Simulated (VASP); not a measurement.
Here is a VASP 6.6.1 calculation.

The input INCAR:

```
SYSTEM = AlCo
PREC = Accurate ; ENCUT = 600
EDIFF = 1E-6 ; ISMEAR = 0
SIGMA = 0.1 ; LREAL = .False.
LASPH = .True. ; NELM = 60
ALGO = Fast ; ISIF = 3
LWAVE = .False. ; LCHARG = .False.
GGA = PE ; IBRION = 2
NSW = 100 ; EDIFFG = -0.01
```

File KPOINTS:

```
regular mesh
0
Gamma
  20 20 20
  0 0 0
```

The input POSCAR:

```
AlCo
1.0
    2.8533059060      0.0000000000      0.0000000000
    0.0000000000      2.8533059060      0.0000000000
    0.0000000000      0.0000000000      2.8533059060
Al Co
1 1
Direct
    0.5000000000      0.5000000000      0.5000000000
    0.0000000000      0.0000000000      0.0000000000
```

Potentials or basis: VASP PAW PBE potentials, release 64 (Al, Co).

Run with:

```bash
$ cat potpaw_PBE.64/Al/POTCAR potpaw_PBE.64/Co/POTCAR > POTCAR
$ mpirun -np 1 vasp_std > vasp.out
```

Q: Estimate the band gap on the k mesh.

A: Zero (bands 6 and 7 overlap by 2.63 eV).

Q: What does it give for the relaxed volume?

A: 11.59 Å³/atom.

Q: Estimate the space group after relaxing (to 0.1 Å).

A: Pm-3m (No. 221).

Q: Estimate the relaxed cell.

A: a = 2.851 Å, b = 2.851 Å, c = 2.851 Å, α = 90.00°, β = 90.00°, γ = 90.00°.

Final structure:
```
CELL_PARAMETERS angstrom
2.85134 0.00000 0.00000
0.00000 2.85134 0.00000
0.00000 0.00000 2.85134
ATOMIC_POSITIONS crystal
Al 0.50000 0.50000 0.50000
Co 0.00000 0.00000 0.00000
```

Caveat: the run has no spin polarisation. Spin polarisation is off, so any magnetic state and its effect on volume and gap are missing.

The PBE cell relaxation behind this (2 atoms in its input) took 82 s of wall time on one MPI rank of Intel Xeon Platinum 8375C (Ice Lake). The host was shared with other jobs, which can slow a run.
